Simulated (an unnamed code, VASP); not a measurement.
# One calculation of Ir, two programs

Contents of INCAR:

```
ALGO = Normal ; EDIFF = 1E-6
ENCUT = 560 ; GGA_COMPAT = False
ISIF = 2 ; ISMEAR = 0
LASPH = True ; LCHARG = False
LREAL = False ; LWAVE = False
NBANDS = 14 ; NELM = 120
PREC = Accurate ; SIGMA = 0.15
```

KPOINTS

```
k-points
0
Gamma
  22 22 22
```

Contents of POSCAR:

```
Ir
1.0
    0.0000000000      2.0583838469      1.6327100674
    2.0583838469      0.0000000000      1.6327100674
    2.0583838469      2.0583838469      0.0000000000
Ir
1
Direct
    0.0000000000      0.0000000000      0.0000000000
```

Input for the unnamed code:

```yaml
crystal:
  lattice:
    - [0.0, 2.0583838469, 1.6327100674]
    - [2.0583838469, 0.0, 1.6327100674]
    - [2.0583838469, 2.0583838469, 0.0]
  atoms:
    - { symbol: Ir, position: [0.0, 0.0, 0.0] }
basis:
  ecutwfc: 420
kpoints:
  mp_grid: { grid: [22, 22, 22] }
hamiltonian:
  xc: lda
scf:
  occupations: { method: gaussian, width: 0.15 }
output:
  forces: true
  stress: true
  eigenvalues: true
```

Alike in both runs: task single point; functional LDA; k mesh 22 × 22 × 22; occupations gaussian, width 0.15 eV; no spin polarisation.

```csv
,VASP,unnamed code
version,VASP 6.6.1,unnamed code
potentials or method,"VASP PAW LDA potentials, release 64 (Ir_sv_GW)","scalar-relativistic, plane waves, PAW"
plane-wave cutoff (eV),560,420
valence electrons in the cell,17,17
```

```tsv
	VASP	unnamed code	unnamed code less VASP
gap on the k mesh at the Fermi level (eV)	none	none	-
pressure (GPa)	8.8	9.2	+0.38
traceless stress, the component that is largest in VASP (GPa)	35.77	36.03	+0.264
```

LDA's correlation is that of Perdew and Zunger in VASP and of Perdew and Wang (1992) in the unnamed code. A gap of «none» marks a metal or a gap that the smearing closes.

Neither program's run includes spin-orbit coupling.

How long it took:

|  | unnamed code | VASP |
| --- | --- | --- |
| wall time | 6.5 s | not given |
| run on | 1 thread | 1 core |
| processor | AMD EPYC 7R43 (Zen 3) | Intel Xeon 6975P-C (Granite Rapids) |
| launch command | `dft run input.yaml --threads 1 --pin off --max-ram 2048MiB --backend cpu --events-out ev --progress --plain --runs-dir out` | `mpirun -np 1 vasp_std > vasp.out` |

Each run was timed once on a shared host, so it is rough. A run may also have computed things that aren't shown. The unnamed code was a development build.
